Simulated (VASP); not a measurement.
Write the native input for VASP 6.6.1 that does the following.

```yaml
Task: single point
Functional: PBE
Potentials_or_basis: VASP PAW PBE potentials, release 64 (Cd, Te, Pb_d)
Cutoff: 500 eV
k_mesh: 3 × 3 × 3
Occupations: gaussian, width 0.2 eV
Spin: no spin polarisation
Dipole_correction: no
Further_INCAR_settings: ALGO = Normal; EDIFF = 1e-06; NBANDS = 42
```

The structure of CdTe2Pb3 lies in POSCAR:

```
CdTe2Pb3
1.0
    3.5250555930      2.0351917955      4.7648691603
   -3.5250555930      2.0351917955      4.7648691603
    0.0000000000     -4.0703835910      4.7648691603
Cd Te Pb
1 2 3
Direct
    0.5020116923      0.5020116923      0.5020116923
    0.9396996863      0.9396996863      0.9396996863
    0.1884926557      0.1884926557      0.1884926557
    0.5108314575      0.9989066207      0.5108314575
    0.5108314575      0.5108314575      0.9989066207
    0.9989066207      0.5108314575      0.5108314575
```

The cell was generated, and may not be a known phase.

These files were run (other wordings do the same):

INCAR

```
ALGO = Normal ; EDIFF = 1E-6
ENCUT = 500 ; GGA = PE
GGA_COMPAT = F ; ISIF = 2
ISMEAR = 0 ; LASPH = T
LCHARG = F ; LREAL = F
LWAVE = F ; NBANDS = 42
NELM = 120 ; PREC = Accurate
SIGMA = 0.2
```

KPOINTS

```
k-points
0
Gamma
  3 3 3
```

Potentials or basis: VASP PAW PBE potentials, release 64 (Cd, Te, Pb_d).

Launch:

```console
$ cat potpaw_PBE.64/Cd/POTCAR potpaw_PBE.64/Te/POTCAR potpaw_PBE.64/Pb_d/POTCAR > POTCAR
$ mpirun -np 1 vasp_std > vasp.out
```

Results of the run:

| Property | Result |
| --- | --- |
| Pressure | 0.4 GPa |
| Largest force | 0.075 eV/Å |
| Band gap on the k mesh | zero (bands 33 and 34 overlap by 0.85 eV) |

Caveat: the k points lie up to 0.37 Å⁻¹ apart, too coarse for converged energies and pressures of a metal; spin-orbit coupling is left out, which moves the levels of the heavy elements.

Run time: 39 s on 1 thread of Intel Xeon 8481C (shared host), peak memory 0.34 GiB.
